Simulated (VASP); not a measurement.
# SiC2 (P3m1) in VASP: settings compared, part 2 of 3

VASP 6.6.1.

## 4. Single point, r2SCAN

Contents of POSCAR:

```
SiC2
1.0
    2.9301444329      0.0000000000      0.0000000000
   -1.4650722165      2.5375795157      0.0000000000
    0.0000000000      0.0000000000      7.1754822680
C Si
4 2
Direct
    0.0000000000      0.0000000000     -0.0197225661
    0.6666666667      0.3333333333      0.6910395341
    0.3333333333      0.6666666667      0.3353027124
    0.6666666667      0.3333333333      0.9057115667
    0.3333333333      0.6666666667      0.5953175209
    0.0000000000      0.0000000000      0.2423512318
```

Contents of INCAR.step1:

```
PREC = Accurate
ENCUT = 520
ISMEAR = -1
SIGMA = 0.02
LREAL = False
LASPH = True
NELM = 80
NBANDS = 21
GGA = PE
ALGO = Normal
EDIFF = 1E-4
LWAVE = True
LCHARG = False
```

Contents of INCAR.step2:

```
PREC = Accurate
ENCUT = 520
EDIFF = 1E-6
ISMEAR = -1
SIGMA = 0.02
LREAL = False
LASPH = True
NELM = 80
ALGO = Normal
ISIF = 2
LWAVE = False
LCHARG = False
METAGGA = R2SCAN
LMIXTAU = True
NBANDS = 21
ISTART = 1
```

Contents of KPOINTS:

```
Automatic mesh
0
Gamma
  12 12 4
```

The run is started by

```bash
$ cat potpaw_PBE.64/C/POTCAR potpaw_PBE.64/Si/POTCAR > POTCAR
$ cp INCAR.step1 INCAR
$ mpirun -np 1 vasp_std > vasp.out
$ cp INCAR.step2 INCAR
$ mpirun -np 1 vasp_std > vasp.out
```

It took 2.7 min on 1 thread of Intel Xeon Platinum 8488C (Sapphire Rapids), shared host; peak memory 0.21 GiB.

The run converged. Its results:

* Free energy: -55.6643 eV
* Pressure: -0.1 GPa
* Largest force: 0.070 eV/Å
* Band gap on the k mesh: 1.64 eV (least direct gap 3.20 eV)

Forces in eV/Å, atoms in the order of the input:
```
C    0.000  0.000  0.024
C    0.000  0.000 -0.070
C    0.000  0.000 -0.004
C    0.000  0.000  0.033
Si   0.000  0.000  0.009
Si   0.000  0.000  0.008
```

Levels at points of the mesh, in eV from the valence-band top:
| k point | band 8 | band 9 | band 10 | band 11 | band 12 | band 13 | band 14 | band 15 | band 16 | band 17 |
| --- | --- | --- | --- | --- | --- | --- | --- | --- | --- | --- |
| (0.00, 0.00, 0.00) | -1.11 | -1.11 | -0.72 | 0.00 | 0.00 | 3.20 | 5.21 | 5.21 | 5.74 | 7.20 |
| (0.50, 0.00, 0.00) | -4.94 | -4.12 | -3.45 | -2.88 | -1.95 | 1.64 | 3.31 | 5.44 | 5.61 | 7.54 |
| (0.00, 0.00, 0.50) | -2.63 | -1.00 | -1.00 | -0.15 | -0.15 | 3.27 | 5.34 | 5.34 | 5.78 | 7.42 |
| (0.50, 0.00, 0.50) | -5.55 | -4.85 | -3.31 | -2.15 | -1.50 | 2.65 | 3.16 | 5.13 | 5.92 | 6.91 |

Caveat: the PAW data sets were made with another functional, which shifts forces and pressure a little.

## 5. Single point, r2SCAN

POSCAR is that of step 4.

Contents of INCAR.step1:

```
SYSTEM = SiC2
PREC = Accurate ; ENCUT = 520
ISMEAR = 0 ; SIGMA = 0.01
LREAL = .FALSE. ; LASPH = .TRUE.
NELM = 80 ; NBANDS = 21
GGA = PE ; ALGO = Normal
EDIFF = 1E-4 ; LWAVE = .TRUE.
LCHARG = .FALSE.
```

Contents of INCAR.step2:

```
SYSTEM = SiC2
PREC = Accurate ; ENCUT = 520
EDIFF = 1E-6 ; ISMEAR = 0
SIGMA = 0.01 ; LREAL = .FALSE.
LASPH = .TRUE. ; NELM = 80
ALGO = Normal ; ISIF = 2
LWAVE = .FALSE. ; LCHARG = .FALSE.
METAGGA = R2SCAN ; LMIXTAU = .TRUE.
NBANDS = 21 ; ISTART = 1
```

Contents of KPOINTS:

```
Automatic mesh
0
G
  12 12 4
  0 0 0
```

Potentials or basis: VASP PAW PBE potentials, release 64 (C, Si).

The run is started by

```bash
$ cat potpaw_PBE.64/C/POTCAR potpaw_PBE.64/Si/POTCAR > POTCAR
$ cp INCAR.step1 INCAR
$ mpirun -np 1 vasp_std > vasp.out
$ cp INCAR.step2 INCAR
$ mpirun -np 1 vasp_std > vasp.out
```

OUTCAR:

```text
SYSTEM = SiC2
   PREC = Accurate
   ENCUT = 520
   EDIFF = 1E-6
   ISMEAR = 0
   LREAL = .FALSE.
   LASPH = .TRUE.
   NELM = 80
   ISIF = 2
   METAGGA = R2SCAN
   ISTART = 1

 ion  position               nearest neighbor table
   1  0.000  0.000  0.980-   4 1.77   4 1.77   4 1.77   6 1.88
   2  0.667  0.333  0.691-   4 1.54   5 1.83   5 1.83   5 1.83
   3  0.333  0.667  0.335-   6 1.82   6 1.82   6 1.82   5 1.87
   4  0.667  0.333  0.906-   2 1.54   1 1.77   1 1.77   1 1.77
   5  0.333  0.667  0.595-   2 1.83   2 1.83   2 1.83   3 1.87   6 3.05   6 3.05   6 3.05
   6  0.000  0.000  0.242-   3 1.82   3 1.82   3 1.82   1 1.88   5 3.05   5 3.05   5 3.05

  LATTYP: Found a hexagonal cell.
 ALAT       =     2.9301444329
 C/A-ratio  =     2.4488493425

  Lattice vectors:

 A1 = (   2.9301444329,   0.0000000000,   0.0000000000)
 A2 = (  -1.4650722165,   2.5375795157,   0.0000000000)
 A3 = (   0.0000000000,   0.0000000000,   7.1754822680)

Analysis of symmetry for initial positions (statically):
=====================================================================
 Subroutine PRICEL returns:
 Original cell was already a primitive cell.

 Routine SETGRP: Setting up the symmetry group for a
 hexagonal supercell.

 Subroutine GETGRP returns: Found  6 space group operations
 (whereof  6 operations were pure point group operations)
 out of a pool of 24 trial point group operations.

The static configuration has the point symmetry C_3v.

Analysis of symmetry for dynamics (positions and initial velocities):
=====================================================================
 Subroutine PRICEL returns:
 Original cell was already a primitive cell.

 Routine SETGRP: Setting up the symmetry group for a
 hexagonal supercell.

 Subroutine GETGRP returns: Found  6 space group operations
 (whereof  6 operations were pure point group operations)
 out of a pool of 24 trial point group operations.

The dynamic configuration has the point symmetry C_3v.

[... 129 lines left out ...]
  Thomas-Fermi vector in A             =   2.388177
   LORBIT       =      0    0 simple, 1 ext, 2 COOP (PROOUT), +10 PAW based schemes
   METAGGA = R2SCAN    functional components
   LHFCALC =     F    Hartree Fock is set to
   AEXX    =    0.0000 exact exchange contribution
   IVDW    =     0    specifies the selected vdW correction
   LEPSILON=     F    determine dielectric tensor
   LRPA    =     F    only Hartree local field effects (RPA)
 non-spin polarized calculation
 Gauss-broadening in eV      SIGMA  =   0.01
  energy-cutoff  :      520.00
  volume of cell :       53.35
 maximum number of plane-waves:      1515
 NGX is ok and might be reduce to    24

 number of electron      24.0000002 magnetization

 Free energy of the ion-electron system (eV)
  ---------------------------------------------------
  ext. energy  EPLUGINS =         0.00000000
  ---------------------------------------------------
  free energy    TOTEN  =       -55.66432782 eV

  energy without entropy =      -55.66432782  energy(sigma->0) =      -55.66432782

 E-fermi :   8.6873     XC(G=0): -12.4094

 val. band max:        8.6451336839   @ k =   0.0000   0.0000   0.0000
 cond. band min:      10.2854183757   @ k =   0.5000   0.0000   0.0000
 fundamental gap:      1.6402846918
 Fermi energy:         8.6872519868

 k-point     1 :       0.0000    0.0000    0.0000
  band No.  band energies     occupation
      1      -9.7432      2.00000
      2      -7.4352      2.00000
      3      -6.5325      2.00000
      4       0.1447      2.00000
      5       1.2779      2.00000
      6       5.9826      2.00000
[... 565 lines left out ...]
     20      18.1716      0.00000
     21      18.3867      0.00000

 [... further k-points ...]

------------------------ aborting loop because EDIFF is reached ----------------------------------------

  FORCE on cell =-STRESS in cart. coord.  units (eV):
  Direction    XX          YY          ZZ          XY          YZ          ZX
  --------------------------------------------------------------------------------------
  -------------------------------------------------------------------------------------
  Total       -0.0148417     -0.0148417     -0.0392360      0.0000000     -0.0000000      0.0000000
  in kB       -0.4456904     -0.4456904     -1.1782461      0.0000000     -0.0000000      0.0000000
  external PRESSURE =      -0.6898756 kB  Pullay stress =       0.0000000 kB

 VOLUME and BASIS-vectors are now :
 -----------------------------------------------------------------------------
  energy-cutoff  :      520.00
  volume of cell :       53.35
      direct lattice vectors                 reciprocal lattice vectors
     2.930144433  0.000000000  0.000000000     0.341280105  0.197038161  0.000000000
    -1.465072217  2.537579516  0.000000000     0.000000000  0.394076321  0.000000000
     0.000000000  0.000000000  7.175482268     0.000000000  0.000000000  0.139363455

 POSITION                                       TOTAL-FORCE (eV/Angst)
 -----------------------------------------------------------------------------------
      0.00000      0.00000      7.03396        -0.000000      0.000000      0.024091
      1.46507      0.84586      4.95854         0.000000     -0.000000     -0.070234
     -0.00000      1.69172      2.40596        -0.000000     -0.000000     -0.003673
      1.46507      0.84586      6.49892         0.000000     -0.000000      0.033062
     -0.00000      1.69172      4.27169         0.000000      0.000000      0.008789
      0.00000      0.00000      1.73899        -0.000000      0.000000      0.007965
 -----------------------------------------------------------------------------------
    total drift:                                0.000000     -0.000000     -0.000786

  FREE ENERGIE OF THE ION-ELECTRON SYSTEM (eV)
  ---------------------------------------------------
  free  energy   TOTEN  =       -55.6643278158 eV

  energy  without entropy=      -55.6643278158  energy(sigma->0) =      -55.66432782
```

OUTCAR.step1:

```text
SYSTEM = SiC2
   PREC = Accurate
   ENCUT = 520
   ISMEAR = 0
   LREAL = .FALSE.
   LASPH = .TRUE.
   NELM = 80
[... 813 lines left out ...]
      1.46507      0.84586      6.49892         0.000000      0.000000      0.137845
     -0.00000      1.69172      4.27169         0.000000      0.000000     -0.149737
      0.00000      0.00000      1.73899         0.000000      0.000000     -0.071597
 -----------------------------------------------------------------------------------
    total drift:                               -0.000000     -0.000000     -0.002635

  FREE ENERGIE OF THE ION-ELECTRON SYSTEM (eV)
  ---------------------------------------------------
  free  energy   TOTEN  =       -45.7279222570 eV

  energy  without entropy=      -45.7279222570  energy(sigma->0) =      -45.72792226
```

OSZICAR.step1:

```text
N       E                     dE             d eps       ncg     rms          rms(c)
DAV:   1     0.471563855447E+02    0.47156E+02   -0.11481E+04  2898   0.104E+03
DAV:   2    -0.457591795950E+02   -0.92916E+02   -0.88401E+02  3736   0.187E+02
DAV:   3    -0.500642661000E+02   -0.43051E+01   -0.42805E+01  3811   0.371E+01
DAV:   4    -0.501001888341E+02   -0.35923E-01   -0.35893E-01  3951   0.387E+00
DAV:   5    -0.501004961642E+02   -0.30733E-03   -0.30729E-03  3918   0.341E-01    0.142E+01
DAV:   6    -0.459379288003E+02    0.41626E+01   -0.92782E+00  3432   0.172E+01    0.652E+00
DAV:   7    -0.457654006064E+02    0.17253E+00   -0.21396E+00  3696   0.819E+00    0.306E+00
DAV:   8    -0.457324856255E+02    0.32915E-01   -0.19869E-01  3338   0.249E+00    0.718E-01
DAV:   9    -0.457273535199E+02    0.51321E-02   -0.36439E-02  3574   0.122E+00    0.155E-01
DAV:  10    -0.457278301154E+02   -0.47660E-03   -0.51372E-03  3959   0.419E-01    0.927E-02
DAV:  11    -0.457279222570E+02   -0.92142E-04   -0.40232E-04  3526   0.119E-01
   1 F= -.45727922E+02 E0= -.45727922E+02  d E =-.100388E-53
```

It took 2.8 min on 1 thread of Intel Xeon Platinum 8488C (Sapphire Rapids), shared host; peak memory 0.21 GiB.

Results:

| Property | Result |
| --- | --- |
| Free energy | -55.6643 eV |
| Pressure | -0.1 GPa |
| Largest force | 0.070 eV/Å |
| Band gap on the k mesh | 1.64 eV (least direct gap 3.20 eV) |

Forces on the atoms (eV/Å):
```
C    0.000  0.000  0.024
C    0.000  0.000 -0.070
C    0.000  0.000 -0.004
C    0.000  0.000  0.033
Si   0.000  0.000  0.009
Si   0.000  0.000  0.008
```

Levels at points of the mesh, in eV from the valence-band top:
| k point | band 8 | band 9 | band 10 | band 11 | band 12 | band 13 | band 14 | band 15 | band 16 | band 17 |
| --- | --- | --- | --- | --- | --- | --- | --- | --- | --- | --- |
| (0.00, 0.00, 0.00) | -1.11 | -1.11 | -0.72 | 0.00 | 0.00 | 3.20 | 5.21 | 5.21 | 5.74 | 7.20 |
| (0.50, 0.00, 0.00) | -4.94 | -4.12 | -3.45 | -2.88 | -1.95 | 1.64 | 3.31 | 5.44 | 5.61 | 7.54 |
| (0.00, 0.00, 0.50) | -2.63 | -1.00 | -1.00 | -0.15 | -0.15 | 3.27 | 5.34 | 5.34 | 5.78 | 7.42 |
| (0.50, 0.00, 0.50) | -5.55 | -4.85 | -3.31 | -2.15 | -1.50 | 2.65 | 3.16 | 5.13 | 5.92 | 6.91 |

Caveat: the PAW data sets were made with another functional, which shifts forces and pressure a little.

## 6. Relaxation of cell and atoms, PBE

This run uses another cell than the first one, of 8.30 Å³/atom.

Contents of INCAR:

```
SYSTEM = SiC2
PREC = Accurate
ENCUT = 600
EDIFF = 1E-7
ISMEAR = -1
SIGMA = 0.02
LREAL = .False.
LASPH = .True.
NELM = 100
ALGO = Normal
ISIF = 3
LWAVE = .False.
LCHARG = .False.
GGA = PE
IBRION = 2
NSW = 80
EDIFFG = -0.005
```

Contents of KPOINTS:

```
Automatic mesh
0
Gamma
  12 12 4
  0 0 0
```

Contents of POSCAR:

```
SiC2
1.0
    2.8631813438      0.0000000000      0.0000000000
   -1.4315906719      2.4795877794      0.0000000000
    0.0000000000      0.0000000000      7.0133333333
C Si
4 2
Direct
    0.0000000000      0.0000000000      0.0000000000
    0.6666666667      0.3333333333      0.6666666667
    0.3333333333      0.6666666667      0.3333333333
    0.6666666667      0.3333333333      0.9166666667
    0.3333333333      0.6666666667      0.5833333333
    0.0000000000      0.0000000000      0.2500000000
```

Potentials or basis: VASP PAW PBE potentials, release 64 (C, Si).

The run is started by

```bash
$ cat potpaw_PBE.64/C/POTCAR potpaw_PBE.64/Si/POTCAR > POTCAR
$ mpirun -np 1 vasp_std > vasp.out
```

It took 5.4 min on 1 thread of Intel Xeon Platinum 8488C (Sapphire Rapids), shared host; peak memory 0.2 GiB.

It converged, with:

```yaml
Free_energy: -45.7362 eV
Relaxed_volume: 9.00 Å³/atom
Relaxed_cell: a = 2.941 Å, b = 2.941 Å, c = 7.211 Å, α = 90.00°, β = 90.00°, γ = 120.00°
Space_group_after_relaxing_to_0.1_Å: P3m1 (No. 156)
Energy_gained_by_relaxing: 207.9 meV/atom
Ionic_steps: 14
Pressure_after_relaxing: 0.0 GPa
Largest_force_after_relaxing: 0.004 eV/Å
Band_gap_on_the_k_mesh: 1.30 eV (least direct gap 2.89 eV)
```

Forces on the atoms (eV/Å):
```
C    0.000  0.000 -0.003
C    0.000  0.000  0.001
C    0.000  0.000  0.004
C    0.000  0.000 -0.001
Si   0.000  0.000  0.001
Si   0.000  0.000 -0.002
```

The path:
```csv
step,energy change (eV),largest force (eV/Å),pressure (GPa),volume (Å³)
1,0.0000,5.2181,29.41,49.79
2,-0.0436,4.1523,-24.47,61.59
3,-0.9952,2.1341,-4.83,55.15
4,-0.9968,2.0881,-3.91,54.95
5,-1.1700,1.6513,-3.18,55.11
6,-1.2257,0.4263,-4.11,55.06
7,-1.2420,0.2874,2.48,53.51
8,-1.2458,0.1558,0.40,53.97
9,-1.2467,0.1490,-0.13,54.02
10,-1.2470,0.0660,0.05,54.00
11,-1.2471,0.0283,-0.03,54.02
12,-1.2472,0.0112,0.00,54.02
13,-1.2472,0.0069,0.00,54.02
14,-1.2472,0.0037,0.00,54.02
```

Final structure:
```
CELL_PARAMETERS angstrom
2.94095 0.00000 0.00000
-1.47047 2.54693 0.00000
0.00000 0.00000 7.21129
ATOMIC_POSITIONS crystal
C 0.00000 0.00000 0.97962
C 0.66667 0.33333 0.69207
C 0.33333 0.66667 0.33538
C 0.66667 0.33333 0.90588
Si 0.33333 0.66667 0.59521
Si 0.00000 0.00000 0.24184
```

Levels at points of the mesh, in eV from the valence-band top:
```tsv
k point	band 10	band 11	band 12	band 13	band 14	band 15
(0.00, 0.00, 0.00)	-0.72	0.00	0.00	2.89	4.78	4.78
(0.50, 0.00, 0.00)	-3.29	-2.70	-1.83	1.30	2.98	4.91
(0.00, 0.00, 0.50)	-0.90	-0.14	-0.14	2.96	4.90	4.90
(0.50, 0.00, 0.50)	-3.10	-2.05	-1.41	2.30	2.79	4.62
```

(Part 2 of 3 ends here.)
